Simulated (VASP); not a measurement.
A run of VASP 6.6.1:

INCAR

```
SYSTEM = Al16CuN16
PREC = Accurate ; ENCUT = 520
EDIFF = 1E-6 ; ISMEAR = -1
SIGMA = 0.01 ; LREAL = Auto
LASPH = .True. ; NELM = 120
ALGO = Normal ; ISIF = 2
LWAVE = .False. ; LCHARG = .False.
GGA = PE ; NBANDS = 92
NELECT = 138.0 ; GGA_COMPAT = .False.
```

KPOINTS

```
regular mesh
0
Gamma
  1 1 1
  0 0 0
```

Contents of POSCAR:

```
Al16CuN16
1.0
    6.2595139100      0.0000000600      0.0000000000
   -3.1297570100      5.4208980300      0.0000000000
    0.0000000000      0.0000000000     10.0348065900
Al N Cu
16 16 1
Direct
    0.3744464822      0.1877771860      0.2504681059
    0.1677434879      0.3363665909      0.5002662438
    0.3286778175      0.1649333700      0.7495438933
    0.1669675682      0.3348572469      0.9973376079
    0.3329518527      0.6669769400      0.2541257748
    0.1677651010      0.8325729362      0.5002609622
    0.3330719636      0.6671053320      0.7477728577
    0.1669893594      0.8332388776      0.9973313297
    0.8124556443      0.1879249426      0.2504948130
    0.6664286711      0.3337810359      0.5103393826
    0.8353279019      0.1649328109      0.7495527624
    0.6664329030      0.3338096290      0.9811986820
    0.8121981450      0.6254915574      0.2507277024
    0.6638487607      0.8325600178      0.5002689344
    0.8353162536      0.6715820755      0.7495136984
    0.6652610810      0.8332145219      0.9973210655
    0.3405645303      0.1708980642      0.4436263878
    0.1705768701      0.3419879842      0.1938203774
    0.3293395939      0.1652216986      0.9419634465
    0.1660573989      0.3330525644      0.6913948902
    0.3330719967      0.6671117885      0.4448754403
    0.1708112817      0.8297971969      0.1938461875
    0.3330642820      0.6671027494      0.9421090397
    0.1660576727      0.8341763606      0.6913880141
    0.8294531584      0.1708949228      0.4436309719
    0.6664370528      0.3338489213      0.1724658053
    0.8349425098      0.1652061974      0.9419967306
    0.6664672662      0.3338349015      0.7015361917
    0.8294030615      0.6597668745      0.4437579300
    0.6579130283      0.8296735957      0.1938190819
    0.8349848893      0.6709401154      0.9419833771
    0.6671617830      0.8341815203      0.6914006700
   -0.0004062835      0.0002894354      0.2587478868
```

Potentials or basis: VASP PAW PBE potentials, release 64 (Al, N, Cu).

Command:

```console
$ cat potpaw_PBE.64/Al/POTCAR potpaw_PBE.64/N/POTCAR potpaw_PBE.64/Cu/POTCAR > POTCAR
$ mpirun -np 1 vasp_gam > vasp.out
```

Hardware: 1 thread of Intel Xeon 8481C, with other jobs on the host.

How long does it take, and how much memory?

Wall time 2.8 min on 1 thread of Intel Xeon 8481C (shared host), peak memory 0.42 GiB. Counts: scf iterations 18, k points 1.
